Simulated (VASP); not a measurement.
# AlCo in VASP: notebook

The runs below take AlCo through single point, with PBEsol.

All numbers are computed with VASP 6.6.1; they aren't measurements. Logs are shortened: lines on timing, memory, paths and dates and some standing lists are left out, and cuts for length are marked.

## Step 1: The cell of the first run

The typed cell holds 2 atoms: a = 4.001 Å, b = 4.001 Å, c = 2.826 Å, α = 44.94°, β = 135.06°, γ = 120.00°.

## Step 2: Single point, PBEsol

The input, INCAR:

```
SYSTEM = AlCo
PREC = Accurate
ENCUT = 520
EDIFF = 1E-6
ISMEAR = 0
SIGMA = 0.1
LREAL = .False.
LASPH = .True.
NELM = 100
ALGO = Fast
ISIF = 2
LWAVE = .False.
LCHARG = .False.
GGA = PS
ISYM = 0
NBANDS = 13
```

The input, KPOINTS:

```
regular mesh
0
Gamma
  9 9 21
  0 0 0
```

The input, POSCAR:

```
AlCo
1.0
    4.0007767834      0.0000000108     -0.0003862302
   -2.0003883824      3.4647743346      0.0003862302
   -2.0005452838      1.1550153581      1.6283739254
Al Co
1 1
Direct
    0.0000000000      0.0000000000      0.0000000000
    0.5000000000      0.5000000000      0.5000000000
```

Potentials or basis: VASP PAW PBE potentials, release 64 (Al, Co).

Launch:

```bash
$ cat potpaw_PBE.64/Al/POTCAR potpaw_PBE.64/Co/POTCAR > POTCAR
$ mpirun -np 1 vasp_std > vasp.out
```

OUTCAR:

```text
SYSTEM = AlCo
   PREC = Accurate
   ENCUT = 520
   EDIFF = 1E-6
   ISMEAR = 0
   LREAL = .False.
   LASPH = .True.
   NELM = 100
   ISIF = 2
   GGA = PS
   ISYM = 0

 ion  position               nearest neighbor table
   1  0.000  0.000  0.000-   2 2.44   2 2.45   2 2.45   2 2.45   2 2.45   2 2.45   2 2.45
   2  0.500  0.500  0.500-   1 2.44   1 2.45   1 2.45   1 2.45   1 2.45   1 2.45   1 2.45

IMPORTANT INFORMATION: All symmetrisations will be switched off!
NOSYMM: (Re-)initialisation of all symmetry stuff for point group C_1.

----------------------------------------------------------------------------------------

                                     Primitive cell

  volume of cell :      22.5686

  direct lattice vectors                    reciprocal lattice vectors
     4.000776783  0.000000011 -0.000386230     0.249971227  0.144298130  0.204751622
    -2.000388382  3.464774335  0.000386230    -0.000019767  0.288630497 -0.204751622
    -2.000545284  1.155015358  1.628373925     0.000059295 -0.000034234  0.614206692

  length of vectors
     4.000776802  4.000776802  2.826277331     0.353879628  0.353879628  0.614206696

  position of ions in fractional coordinates (direct lattice)
     0.000000000  0.000000000  0.000000000
     0.500000000  0.500000000  0.500000000

  ion indices of the primitive-cell ions
   primitive index   ion index
                 1           1
                 2           2

----------------------------------------------------------------------------------------

 KPOINTS: regular mesh

Automatic generation of k-mesh.
 Grid dimensions read from file:
 generate k-points for:    9    9   21

 Generating k-lattice:

  Cartesian coordinates                     Fractional coordinates (reciprocal lattice)
     0.027774581  0.016033126  0.022750180     0.111111111 -0.000000000 -0.000000000
    -0.000002196  0.032070055 -0.022750180     0.000000000  0.111111111 -0.000000000
     0.000002824 -0.000001630  0.029247938     0.000000000  0.000000000  0.047619048

  Length of vectors
     0.039319959  0.039319959  0.029247938

  Shift w.r.t. Gamma in fractional coordinates (k-lattice)
     0.000000000  0.000000000  0.000000000

 Subroutine IBZKPT returns following result:
 ===========================================

 Found    851 irreducible k-points:

 Following reciprocal coordinates:
            Coordinates               Weight
  0.000000  0.000000  0.000000      1.000000
  0.111111  0.000000  0.000000      2.000000
 -0.000000  0.111111  0.000000      2.000000
  0.222222  0.000000  0.000000      2.000000
 -0.000000  0.222222 -0.000000      2.000000
  0.333333  0.000000  0.000000      2.000000
[... 16 lines left out ...]
 -0.111111  0.111111 -0.000000      2.000000
  0.222222  0.222222  0.000000      2.000000
 [... further k-points ...]
   k-points           NKPTS =    851   k-points in BZ     NKDIM =    851   number of bands    NBANDS=     13
   number of dos      NEDOS =    301   number of ions     NIONS =      2
   total plane-waves  NPLWV =  21600
   dimension x,y,z NGX =    30 NGY =   30 NGZ =   24
   dimension x,y,z NGXF=    60 NGYF=   60 NGZF=   48
   ions per type =               1   1
   NGX,Y,Z   is equivalent  to a cutoff of  12.47, 12.47, 14.12 a.u.
   NGXF,Y,Z  is equivalent  to a cutoff of  24.93, 24.93, 28.23 a.u.
 SYSTEM =  AlCo
   PREC   = accura    normal or accurate (medium, high low for compatibility)
   ISTART =      0    job   : 0-new  1-cont  2-samecut
   ICHARG =      2    charge: 1-file 2-atom 10-const
   ISPIN  =      1    spin polarized calculation?
   LNONCOLLINEAR =      F non collinear calculations
   LSORBIT =      F    spin-orbit coupling
   LASPH  =      T    aspherical Exc in radial PAW
   ENCUT  =  520.0 eV  38.22 Ry    6.18 a.u.   7.44  7.44  5.26*2*pi/ulx,y,z
   NELM   =    100;   NELMIN=  2; NELMDL= -5     # of ELM steps
   EDIFF  = 0.1E-05   stopping-criterion for ELM
   LREAL  =      F    real-space projection
   EDIFFG = 0.1E-04   stopping-criterion for IOM
   NSW    =      0    number of steps for IOM
   IBRION =     -1    ionic relax: 0-MD 1-quasi-New 2-CG
   NFREE  =      0    steps in history (QN), initial steepest desc. (CG)
   ISIF   =      2    stress and relaxation
   ISYM   =      0    0-nonsym 1-usesym 2-fastsym
   POTIM  = 0.5000    time-step for ionic-motion
   TEBEG  =    0.0;   TEEND  =   0.0 temperature during run
   PSTRESS=    0.0 pullay stress
   NELECT =      12.0000    total number of electrons
   NUPDOWN=      -1.0000    fix difference up-down
   EMIN   =  10.00;   EMAX   =-10.00  energy-range for DOS
   EFERMI =   0.00;   METHOD = LEGACY
   ISMEAR =     0;   SIGMA  =   0.10  broadening in eV -4-tet -1-fermi 0-gaus
   EFERMI_NEDOS =   21; number of points for ismear=-14 and -15
   IALGO  =     68    algorithm
   IMIX   =      4    mixing-type and parameters
     AMIX     =   0.40;   BMIX     =  1.00
     AMIX_MAG =   1.60;   BMIX_MAG =  1.00
  volume/ion in A,a.u.               =      11.28        76.15
  Fermi-wavevector in a.u.,A,eV,Ry     =   1.326275  2.506297 23.932731  1.759006
  Thomas-Fermi vector in A             =   2.455674
   LORBIT       =      0    0 simple, 1 ext, 2 COOP (PROOUT), +10 PAW based schemes
   GGA     = PS    functional components
   LHFCALC =     F    Hartree Fock is set to
   AEXX    =    0.0000 exact exchange contribution
   IVDW    =     0    specifies the selected vdW correction
   LEPSILON=     F    determine dielectric tensor
   LRPA    =     F    only Hartree local field effects (RPA)
 non-spin polarized calculation
 RMM-DIIS sequential band-by-band and
 Gauss-broadening in eV      SIGMA  =   0.10
  energy-cutoff  :      520.00
  volume of cell :       22.57
 maximum number of plane-waves:       624
 NGX is ok and might be reduce to    30
   NGX = 15   NGY = 15   NGZ = 11

 number of electron      12.0000000 magnetization

 Free energy of the ion-electron system (eV)
  ---------------------------------------------------
  ext. energy  EPLUGINS =         0.00000000
  ---------------------------------------------------
  free energy    TOTEN  =       -13.08407493 eV

  energy without entropy =      -13.08083500  energy(sigma->0) =      -13.08245497

 E-fermi :  10.7995     XC(G=0): -12.5089

 val. band max:       10.7938099900   @ k =   0.3333   0.1111  -0.4762
 cond. band min:      10.8043753355   @ k =   0.1111   0.4444  -0.4762
 fundamental gap:      0.0105653456
 Fermi energy:        10.7995395126

 k-point     1 :       0.0000    0.0000    0.0000
  band No.  band energies     occupation
      1      -0.4515      2.00000
      2       7.6930      2.00000
      3       7.6940      2.00000
      4       9.9401      2.00000
      5       9.9482      2.00000
      6       9.9484      2.00000
      7      16.8680      0.00000
      8      16.8843      0.00000
      9      16.8881      0.00000
     10      19.6477      0.00000
     11      19.6489      0.00000
     12      26.4233      0.00000
     13      32.6947      0.00000

 k-point     2 :       0.1111    0.0000    0.0000
  band No.  band energies     occupation
      1      -0.2135      2.00000
      2       7.6654      2.00000
      3       7.7599      2.00000
      4       9.8160      2.00000
      5       9.8221      2.00000
      6       9.9594      2.00000
      7      15.0875      0.00000
      8      17.2018      0.00000
      9      17.2140      0.00000
     10      19.6109      0.00000
     11      21.2690      0.00000
     12      27.1937      0.00000
     13      30.6443      0.00000

 k-point     3 :      -0.0000    0.1111    0.0000
  band No.  band energies     occupation
      1      -0.2135      2.00000
      2       7.6654      2.00000
      3       7.7599      2.00000
      4       9.8160      2.00000
      5       9.8221      2.00000
      6       9.9594      2.00000
      7      15.0875      0.00000
      8      17.2018      0.00000
      9      17.2140      0.00000
     10      19.6109      0.00000
     11      21.2690      0.00000
     12      27.1937      0.00000
     13      30.6450      0.00000

 k-point     4 :       0.2222    0.0000    0.0000
  band No.  band energies     occupation
      1       0.4902      2.00000
      2       7.4099      2.00000
      3       7.9333      2.00000
      4       9.5241      2.00000
      5       9.5313      2.00000
      6       9.9940      2.00000
      7      12.8156      0.00000
      8      18.1055      0.00000
      9      18.1158      0.00000
     10      19.5058      0.00000
     11      23.0568      0.00000
     12      27.9336      0.00000
     13      27.9384      0.00000

 k-point     5 :      -0.0000    0.2222   -0.0000
  band No.  band energies     occupation
      1       0.4902      2.00000
      2       7.4099      2.00000
      3       7.9333      2.00000
      4       9.5241      2.00000
      5       9.5313      2.00000
      6       9.9940      2.00000
      7      12.8156      0.00000
      8      18.1055      0.00000
      9      18.1158      0.00000
     10      19.5058      0.00000
     11      23.0568      0.00000
     12      27.9336      0.00000
     13      27.9384      0.00000
[... 257 lines left out ...]
 k-point    22 :       0.1111   -0.2222    0.0000
  band No.  band energies     occupation
      1       0.7220      2.00000
      2       7.5011      2.00000
      3       7.9297      2.00000
      4       9.3641      2.00000
      5       9.5426      2.00000
      6       9.8815      2.00000
      7      12.9933      0.00000
      8      16.1690      0.00000
      9      18.4219      0.00000
     10      20.5831      0.00000
     11      24.1632      0.00000
     12      26.0574      0.00000
     13      28.0733      0.00000

 k-point    23 :      -0.1111    0.1111   -0.0000
  band No.  band energies     occupation
      1       0.0237      2.00000
      2       7.7056      2.00000
      3       7.7711      2.00000
      4       9.6752      2.00000
      5       9.8039      2.00000
      6       9.8668      2.00000
      7      15.0428      0.00000
      8      15.6986      0.00000
      9      17.5298      0.00000
     10      20.4208      0.00000
     11      22.2490      0.00000
     12      27.8223      0.00000
     13      28.6245      0.00000

 k-point    24 :       0.2222    0.2222    0.0000
  band No.  band energies     occupation
      1       1.3920      2.00000
      2       7.7304      2.00000
      3       7.7735      2.00000
      4       9.0491      2.00000
      5       9.5434      2.00000
      6       9.6561      2.00000
      7      12.9548      0.00000
      8      14.5174      0.00000
      9      19.2737      0.00000
     10      20.7127      0.00000
     11      23.8498      0.00000
     12      26.4792      0.00000
     13      28.3273      0.00000

 [... further k-points ...]

------------------------ aborting loop because EDIFF is reached ----------------------------------------

  FORCE on cell =-STRESS in cart. coord.  units (eV):
  Direction    XX          YY          ZZ          XY          YZ          ZX
  --------------------------------------------------------------------------------------
  -------------------------------------------------------------------------------------
  Total       -0.1949213     -0.2033778     -0.0562653     -0.0073207     -0.0005471      0.0009326
  in kB      -13.8377387    -14.4380801     -3.9943557     -0.5197042     -0.0388391      0.0662083
  external PRESSURE =     -10.7567248 kB  Pullay stress =       0.0000000 kB

 VOLUME and BASIS-vectors are now :
 -----------------------------------------------------------------------------
  energy-cutoff  :      520.00
  volume of cell :       22.57
      direct lattice vectors                 reciprocal lattice vectors
     4.000776783  0.000000011 -0.000386230     0.249971227  0.144298130  0.204751622
    -2.000388382  3.464774335  0.000386230    -0.000019767  0.288630497 -0.204751622
    -2.000545284  1.155015358  1.628373925     0.000059295 -0.000034234  0.614206692

 POSITION                                       TOTAL-FORCE (eV/Angst)
 -----------------------------------------------------------------------------------
      0.00000      0.00000      0.00000        -0.000001      0.000001      0.000000
     -0.00008      2.30989      0.81419         0.000001     -0.000001     -0.000000
 -----------------------------------------------------------------------------------
    total drift:                                0.000001     -0.000001     -0.000001

  FREE ENERGIE OF THE ION-ELECTRON SYSTEM (eV)
  ---------------------------------------------------
  free  energy   TOTEN  =       -13.0840749258 eV

  energy  without entropy=      -13.0808350043  energy(sigma->0) =      -13.08245497
```

Run time: 5.1 min. Hardware: 1 thread of AMD EPYC 7R13 (Zen 3), shared host; peak memory 0.35 GiB.

What came out:

- Free energy: -13.0841 eV
- Pressure: -1.1 GPa
- Band gap on the k mesh: zero (bands 6 and 7 overlap by 2.39 eV)

Levels at points of the mesh, in eV from the Fermi level:
| k point | band 4 | band 5 | band 6 | band 7 | band 8 | band 9 |
| --- | --- | --- | --- | --- | --- | --- |
| (0.00, 0.00, 0.00) | -0.86 | -0.85 | -0.85 | 6.07 | 6.08 | 6.09 |

Caveat: the PAW data sets were made with another functional, which shifts forces and pressure a little; the run has no spin polarisation. Spin polarisation is off, so any magnetic state and its effect on volume and gap are missing.

## Step 3: Single point, PBEsol

Changes to INCAR since step 2:

```diff
@@ -8,3 +8,3 @@
 LASPH = .True.
-NELM = 100
+NELM = 80
 ALGO = Fast
@@ -14,3 +14,3 @@
 GGA = PS
+NBANDS = 13
 ISYM = 0
-NBANDS = 13
```

KPOINTS is that of step 2.

The input, POSCAR:

```
AlCo
1.0
    4.0007768020      0.0000000000      0.0000000000
   -2.0003884010      3.4647743454      0.0000000000
   -2.0003884010      1.1549247818      1.6252035361
Al Co
1 1
Direct
    0.0000000000      0.0000000000      0.0000000000
    0.5000000000      0.5000000000      0.5000000000
```

Potentials or basis: VASP PAW PBE potentials, release 64 (Al, Co).

Launch:

```bash
$ cat potpaw_PBE.64/Al/POTCAR potpaw_PBE.64/Co/POTCAR > POTCAR
$ mpirun -np 1 vasp_std > vasp.out
```

Wall time 5.1 min (1 thread of AMD EPYC 7R13 (Zen 3), shared host); peak memory 0.35 GiB.

Results (log left out):

* Free energy: -13.0840 eV
* Pressure: -0.7 GPa
* Band gap on the k mesh: zero (bands 6 and 7 overlap by 2.41 eV)

Stress tensor (GPa, compression positive):
```
-1.23 -0.05 -0.02
-0.05 -1.28  0.01
-0.02  0.01  0.32
```

Levels at points of the mesh, in eV from the Fermi level:
| k point | band 3 | band 4 | band 5 | band 6 | band 7 | band 8 | band 9 | band 10 |
| --- | --- | --- | --- | --- | --- | --- | --- | --- |
| (0.00, 0.00, 0.00) | -3.11 | -0.87 | -0.85 | -0.85 | 6.07 | 6.10 | 6.10 | 8.86 |

Caveat: the PAW data sets were made with another functional, which shifts forces and pressure a little; the run has no spin polarisation.
